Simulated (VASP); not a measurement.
# BaTiO3 (R-3m) in VASP: a series of runs

BaTiO3 is run at these levels: PBEsol; tasks: single point.

Program: VASP 6.6.1. These are calculated values, not measurements. Logs are shortened: lines on timing, memory, paths and dates and some standing lists are left out, and cuts for length are marked.

### 1 The cell of the first run

It takes space group R-3m (No. 166, trigonal). Conventional cell: a = 5.609 Å, b = 5.609 Å, c = 7.077 Å, α = 90.00°, β = 90.00°, γ = 120.00°. Ba (site symmetry -3m) has 12 O at 2.80 to 2.86 Å and 8 Ti at 3.45 to 3.54 Å within 3.7 Å. Within 2.7 Å of Ti (site symmetry -3m) lie 6 O at 2.00 Å. O (site symmetry 2/m) has 2 Ti at 2.00 Å and 4 Ba at 2.80 to 2.86 Å and 8 O at 2.80 to 2.86 Å within 2.9 Å.

### 2 Single point, PBEsol

Input file INCAR:

```
SYSTEM = BaTiO3
ALGO = Normal
EDIFF = 1E-6
ENCUT = 1340
GGA = PS
GGA_COMPAT = .False.
ISIF = 2
ISMEAR = 0
LASPH = .True.
LCHARG = .False.
LREAL = .False.
LWAVE = .False.
NBANDS = 28
NELM = 120
PREC = Accurate
SIGMA = 0.05
```

Input file KPOINTS:

```
k-points
0
Gamma
  6 6 6
  0 0 0
```

Input file POSCAR:

```
BaTiO3
1.0
    4.0060000000      0.0400600000      0.0400600000
    0.0400600000      4.0060000000      0.0400600000
    0.0400600000      0.0400600000      4.0060000000
Ba Ti O
1 1 3
Direct
    0.5000000000      0.5000000000      0.5000000000
    0.0000000000      0.0000000000      0.0000000000
    0.5000000000      0.0000000000      0.0000000000
    0.0000000000      0.5000000000      0.0000000000
    0.0000000000      0.0000000000      0.5000000000
```

Potentials or basis: VASP PAW PBE potentials, release 64 (Ba_sv, Ti_sv, O_h).

On the command line:

```
> cat potpaw_PBE.64/Ba_sv/POTCAR potpaw_PBE.64/Ti_sv/POTCAR potpaw_PBE.64/O_h/POTCAR > POTCAR
> mpirun -np 1 vasp_std > vasp.out
```

OUTCAR:

```text
SYSTEM = BaTiO3
   EDIFF = 1E-6
   ENCUT = 1340
   GGA = PS
   ISIF = 2
   ISMEAR = 0
   LASPH = .True.
   LREAL = .False.
   NELM = 120
   PREC = Accurate

 ion  position               nearest neighbor table
   1  0.500  0.500  0.500-   3 2.80   4 2.80   3 2.80   5 2.80   4 2.80   5 2.80   5 2.86   5 2.86
                             4 2.86   3 2.86   4 2.86   3 2.86   2 3.45   2 3.45   2 3.45   2 3.45
   2  0.000  0.000  0.000-   3 2.00   4 2.00   5 2.00   5 2.00   4 2.00   3 2.00   1 3.45   1 3.45
                             1 3.45   1 3.45   1 3.45   1 3.45   1 3.54   1 3.54
   3  0.500  0.000  0.000-   2 2.00   2 2.00   1 2.80   1 2.80   1 2.86   1 2.86
   4  0.000  0.500  0.000-   2 2.00   2 2.00   1 2.80   1 2.80   1 2.86   1 2.86
   5  0.000  0.000  0.500-   2 2.00   2 2.00   1 2.80   1 2.80   1 2.86   1 2.86

  LATTYP: Found a trigonal (rhomboedric) cell.
 ALAT       =     4.0064005800
 COS(alpha) =     0.0200959808

  Lattice vectors:

 A1 = (   4.0060000000,   0.0400600000,   0.0400600000)
 A2 = (   0.0400600000,   4.0060000000,   0.0400600000)
 A3 = (   0.0400600000,   0.0400600000,   4.0060000000)

Analysis of symmetry for initial positions (statically):
=====================================================================
 Subroutine PRICEL returns:
 Original cell was already a primitive cell.

 Routine SETGRP: Setting up the symmetry group for a
 trigonal (rhombohedral) supercell.

 Subroutine GETGRP returns: Found 12 space group operations
 (whereof 12 operations were pure point group operations)
 out of a pool of 12 trial point group operations.

The static configuration has the point symmetry D_3d.

Analysis of symmetry for dynamics (positions and initial velocities):
=====================================================================
 Subroutine PRICEL returns:
 Original cell was already a primitive cell.

 Routine SETGRP: Setting up the symmetry group for a
 trigonal (rhombohedral) supercell.

 Subroutine GETGRP returns: Found 12 space group operations
 (whereof 12 operations were pure point group operations)
 out of a pool of 12 trial point group operations.

The dynamic configuration has the point symmetry D_3d.

 Subroutine INISYM returns: Found 12 space group operations
 (whereof 12 operations are pure point group operations),
 and found     1 'primitive' translations

----------------------------------------------------------------------------------------

                                     Primitive cell

  volume of cell :      64.2693

  direct lattice vectors                    reciprocal lattice vectors
     4.006000000  0.040060000  0.040060000     0.249675002 -0.002472030 -0.002472030
     0.040060000  4.006000000  0.040060000    -0.002472030  0.249675002 -0.002472030
     0.040060000  0.040060000  4.006000000    -0.002472030 -0.002472030  0.249675002

  length of vectors
     4.006400580  4.006400580  4.006400580     0.249699477  0.249699477  0.249699477

  position of ions in fractional coordinates (direct lattice)
     0.500000000  0.500000000  0.500000000
     0.000000000  0.000000000  0.000000000
     0.500000000  0.000000000  0.000000000
     0.000000000  0.500000000  0.000000000
     0.000000000  0.000000000  0.500000000

  ion indices of the primitive-cell ions
   primitive index   ion index
                 1           1
                 2           2
                 3           3
                 4           4
                 5           5

----------------------------------------------------------------------------------------

 KPOINTS: k-points

Automatic generation of k-mesh.
 Grid dimensions read from file:
 generate k-points for:    6    6    6

 Generating k-lattice:

  Cartesian coordinates                     Fractional coordinates (reciprocal lattice)
     0.041612500 -0.000412005 -0.000412005     0.166666667  0.000000000  0.000000000
    -0.000412005  0.041612500 -0.000412005     0.000000000  0.166666667  0.000000000
    -0.000412005 -0.000412005  0.041612500     0.000000000  0.000000000  0.166666667

  Length of vectors
     0.041616579  0.041616579  0.041616579

  Shift w.r.t. Gamma in fractional coordinates (k-lattice)
     0.000000000  0.000000000  0.000000000

 Subroutine IBZKPT returns following result:
 ===========================================

 Found     32 irreducible k-points:

 Following reciprocal coordinates:
            Coordinates               Weight
  0.000000  0.000000  0.000000      1.000000
  0.166667 -0.000000 -0.000000      6.000000
  0.333333 -0.000000 -0.000000      6.000000
  0.500000 -0.000000 -0.000000      3.000000
  0.166667  0.166667 -0.000000      6.000000
  0.333333  0.166667 -0.000000     12.000000
[... 16 lines left out ...]
  0.500000  0.500000  0.166667      6.000000
 -0.333333  0.500000  0.166667     12.000000
 [... further k-points ...]
   k-points           NKPTS =     32   k-points in BZ     NKDIM =     32   number of bands    NBANDS=     28
   number of dos      NEDOS =    301   number of ions     NIONS =      5
   total plane-waves  NPLWV = 110592
   dimension x,y,z NGX =    48 NGY =   48 NGZ =   48
   dimension x,y,z NGXF=    96 NGYF=   96 NGZF=   96
   ions per type =               1   1   3
   NGX,Y,Z   is equivalent  to a cutoff of  19.92, 19.92, 19.92 a.u.
   NGXF,Y,Z  is equivalent  to a cutoff of  39.84, 39.84, 39.84 a.u.
 SYSTEM =  BaTiO3
   PREC   = accura    normal or accurate (medium, high low for compatibility)
   ISTART =      0    job   : 0-new  1-cont  2-samecut
   ICHARG =      2    charge: 1-file 2-atom 10-const
   ISPIN  =      1    spin polarized calculation?
   LNONCOLLINEAR =      F non collinear calculations
   LSORBIT =      F    spin-orbit coupling
   LASPH  =      T    aspherical Exc in radial PAW
   ENCUT  = 1340.0 eV  98.49 Ry    9.92 a.u.  11.96 11.96 11.96*2*pi/ulx,y,z
   NELM   =    120;   NELMIN=  2; NELMDL= -5     # of ELM steps
   EDIFF  = 0.1E-05   stopping-criterion for ELM
   LREAL  =      F    real-space projection
   EDIFFG = 0.1E-04   stopping-criterion for IOM
   NSW    =      0    number of steps for IOM
   IBRION =     -1    ionic relax: 0-MD 1-quasi-New 2-CG
   NFREE  =      0    steps in history (QN), initial steepest desc. (CG)
   ISIF   =      2    stress and relaxation
   ISYM   =      2    0-nonsym 1-usesym 2-fastsym
   POTIM  = 0.5000    time-step for ionic-motion
   TEBEG  =    0.0;   TEEND  =   0.0 temperature during run
   PSTRESS=    0.0 pullay stress
   NELECT =      40.0000    total number of electrons
   NUPDOWN=      -1.0000    fix difference up-down
   EMIN   =  10.00;   EMAX   =-10.00  energy-range for DOS
   EFERMI =   0.00;   METHOD = LEGACY
   ISMEAR =     0;   SIGMA  =   0.05  broadening in eV -4-tet -1-fermi 0-gaus
   EFERMI_NEDOS =   21; number of points for ismear=-14 and -15
   IALGO  =     38    algorithm
   IMIX   =      4    mixing-type and parameters
     AMIX     =   0.40;   BMIX     =  1.00
     AMIX_MAG =   1.60;   BMIX_MAG =  1.00
  volume/ion in A,a.u.               =      12.85        86.74
  Fermi-wavevector in a.u.,A,eV,Ry     =   1.397742  2.641349 26.581469  1.953683
  Thomas-Fermi vector in A             =   2.520968
   LORBIT       =      0    0 simple, 1 ext, 2 COOP (PROOUT), +10 PAW based schemes
   GGA     = PS    functional components
   LHFCALC =     F    Hartree Fock is set to
   AEXX    =    0.0000 exact exchange contribution
   IVDW    =     0    specifies the selected vdW correction
   LEPSILON=     F    determine dielectric tensor
   LRPA    =     F    only Hartree local field effects (RPA)
 non-spin polarized calculation
 Gauss-broadening in eV      SIGMA  =   0.05
  energy-cutoff  :     1340.00
  volume of cell :       64.27
 maximum number of plane-waves:      7196
   NGX = 23   NGY = 23   NGZ = 23

 number of electron      40.0000000 magnetization

 Free energy of the ion-electron system (eV)
  ---------------------------------------------------
  ext. energy  EPLUGINS =         0.00000000
  ---------------------------------------------------
  free energy    TOTEN  =       -41.96644530 eV

  energy without entropy =      -41.96644530  energy(sigma->0) =      -41.96644530

 E-fermi :   4.3610     XC(G=0): -11.5093

 val. band max:        4.0498975960   @ k =   0.5000   0.5000   0.5000
 cond. band min:       5.6846817238   @ k =   0.0000   0.0000   0.0000
 fundamental gap:      1.6347841278
 Fermi energy:         4.3609721839

 k-point     1 :       0.0000    0.0000    0.0000
  band No.  band energies     occupation
      1     -52.3528      2.00000
      2     -28.6828      2.00000
      3     -28.6828      2.00000
      4     -28.6587      2.00000
      5     -20.7319      2.00000
      6     -12.7779      2.00000
[... 20 lines left out ...]
     27       8.9513      0.00000
     28      11.1704      0.00000

 k-point     2 :       0.1667   -0.0000   -0.0000
  band No.  band energies     occupation
      1     -52.3526      2.00000
      2     -28.6928      2.00000
      3     -28.6823      2.00000
      4     -28.6615      2.00000
      5     -20.7021      2.00000
      6     -12.7995      2.00000
[... 20 lines left out ...]
     27       9.4902      0.00000
     28      11.8239      0.00000

 k-point     3 :       0.3333   -0.0000   -0.0000
  band No.  band energies     occupation
      1     -52.3521      2.00000
      2     -28.7167      2.00000
      3     -28.6813      2.00000
      4     -28.6629      2.00000
      5     -20.6413      2.00000
      6     -12.9270      2.00000
[... 20 lines left out ...]
     27      10.7404      0.00000
     28      12.2580      0.00000

 k-point     4 :       0.5000   -0.0000   -0.0000
  band No.  band energies     occupation
      1     -52.3518      2.00000
      2     -28.7293      2.00000
      3     -28.6807      2.00000
      4     -28.6629      2.00000
      5     -20.6102      2.00000
      6     -13.0126      2.00000
[... 20 lines left out ...]
     27      11.5002      0.00000
     28      12.1774      0.00000

 k-point     5 :       0.1667    0.1667   -0.0000
  band No.  band energies     occupation
      1     -52.3523      2.00000
      2     -28.6949      2.00000
      3     -28.6885      2.00000
      4     -28.6652      2.00000
      5     -20.6759      2.00000
      6     -12.7715      2.00000
[... 20 lines left out ...]
     27       9.9915      0.00000
     28      12.1538      0.00000

 k-point     6 :       0.3333    0.1667   -0.0000
  band No.  band energies     occupation
      1     -52.3518      2.00000
      2     -28.7161      2.00000
      3     -28.6895      2.00000
      4     -28.6669      2.00000
      5     -20.6204      2.00000
      6     -12.8195      2.00000
[... 463 lines left out ...]
      5     -20.5556      2.00000
      6     -12.5373      2.00000
[... 20 lines left out ...]
     27      12.2083      0.00000
     28      12.3466      0.00000

 k-point    22 :      -0.1667    0.3333    0.1667
  band No.  band energies     occupation
      1     -52.3516      2.00000
      2     -28.7158      2.00000
      3     -28.6936      2.00000
      4     -28.6748      2.00000
      5     -20.5981      2.00000
      6     -12.7178      2.00000
[... 20 lines left out ...]
     27      11.3850      0.00000
     28      12.4500      0.00000

 k-point    23 :       0.5000    0.5000    0.1667
  band No.  band energies     occupation
      1     -52.3506      2.00000
      2     -28.7302      2.00000
      3     -28.7194      2.00000
      4     -28.6805      2.00000
      5     -20.5160      2.00000
      6     -12.2794      2.00000
[... 20 lines left out ...]
     27      12.4854      0.00000
     28      12.7443      0.00000

 k-point    24 :      -0.3333    0.5000    0.1667
  band No.  band energies     occupation
      1     -52.3509      2.00000
      2     -28.7275      2.00000
      3     -28.7111      2.00000
      4     -28.6802      2.00000
      5     -20.5346      2.00000
      6     -12.4555      2.00000
[... 20 lines left out ...]
     27      12.1276      0.00000
     28      12.5399      0.00000

 [... further k-points ...]

------------------------ aborting loop because EDIFF is reached ----------------------------------------

  FORCE on cell =-STRESS in cart. coord.  units (eV):
  Direction    XX          YY          ZZ          XY          YZ          ZX
  --------------------------------------------------------------------------------------
  -------------------------------------------------------------------------------------
  Total       -1.1345154     -1.1345154     -1.1345154     -0.9820152     -0.9820152     -0.9820152
  in kB      -28.2824855    -28.2824855    -28.2824855    -24.4807871    -24.4807871    -24.4807871
  external PRESSURE =     -28.2824855 kB  Pullay stress =       0.0000000 kB

 VOLUME and BASIS-vectors are now :
 -----------------------------------------------------------------------------
  energy-cutoff  :     1340.00
  volume of cell :       64.27
      direct lattice vectors                 reciprocal lattice vectors
     4.006000000  0.040060000  0.040060000     0.249675002 -0.002472030 -0.002472030
     0.040060000  4.006000000  0.040060000    -0.002472030  0.249675002 -0.002472030
     0.040060000  0.040060000  4.006000000    -0.002472030 -0.002472030  0.249675002

 POSITION                                       TOTAL-FORCE (eV/Angst)
 -----------------------------------------------------------------------------------
      2.04306      2.04306      2.04306        -0.000000     -0.000000     -0.000000
      0.00000      0.00000      0.00000         0.000000      0.000000     -0.000000
      2.00300      0.02003      0.02003         0.000000      0.000000      0.000000
      0.02003      2.00300      0.02003        -0.000000      0.000000     -0.000000
      0.02003      0.02003      2.00300         0.000000     -0.000000      0.000000
 -----------------------------------------------------------------------------------
    total drift:                                0.000000      0.000000      0.000000

  FREE ENERGIE OF THE ION-ELECTRON SYSTEM (eV)
  ---------------------------------------------------
  free  energy   TOTEN  =       -41.9664453036 eV

  energy  without entropy=      -41.9664453036  energy(sigma->0) =      -41.96644530
```

It took 2.2 min on 1 thread of Intel Xeon 6975P-C (Granite Rapids), shared host; peak memory 0.47 GiB.

Results:

| Property | Result |
| --- | --- |
| Free energy | -41.9664 eV |
| Pressure | -2.8 GPa |
| Band gap on the k mesh | 1.63 eV (least direct gap 1.74 eV) |

Levels at points of the mesh, in eV from the valence-band top:
```tsv
k point	band 17	band 18	band 19	band 20	band 21	band 22	band 23	band 24
(0.00, 0.00, 0.00)	-1.05	-0.28	-0.10	-0.10	1.63	1.63	1.74	3.90
(0.50, 0.00, 0.00)	-1.92	-1.82	-0.83	-0.65	1.84	3.44	3.47	3.91
(0.50, 0.50, 0.00)	-1.76	-0.93	-0.86	-0.11	3.44	3.47	3.87	4.74
(0.50, 0.50, 0.50)	-2.38	-0.05	0.00	0.00	4.11	4.11	4.17	6.53
```

Caveat: the PAW data sets were made with another functional, which shifts forces and pressure a little; spin-orbit coupling is left out, which moves the levels of the heavy elements. As with any semilocal functional, this PBEsol gap is likely too small.

[end of part 1 of 2]
